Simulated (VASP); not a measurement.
H14SO6, 21 atoms in the cell. The cell holds a disordered packing, 21 atoms: a = 6.214 Å, b = 6.214 Å, c = 6.214 Å, α = 90.00°, β = 90.00°, γ = 90.00°. 

| Property | Result |
| --- | --- |
| Program | VASP 6.6.1 |
| Task | single point |
| Functional | r2SCAN |
| Dispersion | D3(BJ) |
| Potentials or basis | VASP PAW PBE potentials, release 64 (O, H, S) |
| Cutoff | 580 eV |
| k mesh | 1 × 1 × 1 |
| Occupations | fermi-dirac, width 0.02 eV |
| Spin | no spin polarisation |
| Dipole correction | no |
| Further INCAR settings | ALGO = Normal; EDIFF = 1e-06; NBANDS = 44 |

Potentials or basis: VASP PAW PBE potentials, release 64 (O, H, S).

Command:

```console
$ cat potpaw_PBE.64/O/POTCAR potpaw_PBE.64/H/POTCAR potpaw_PBE.64/S/POTCAR > POTCAR
$ cp INCAR.step1 INCAR
$ mpirun -np 1 vasp_gam > vasp.out
$ cp INCAR.step2 INCAR
$ mpirun -np 1 vasp_gam > vasp.out
```

Hardware: 1 thread of Intel Xeon 8481C (shared host).

Task: Estimate the wall time of this run.

Result: Wall time 84 s on 1 thread of Intel Xeon 8481C, with other jobs on the host, peak memory 0.37 GiB. Counts: k points 1.
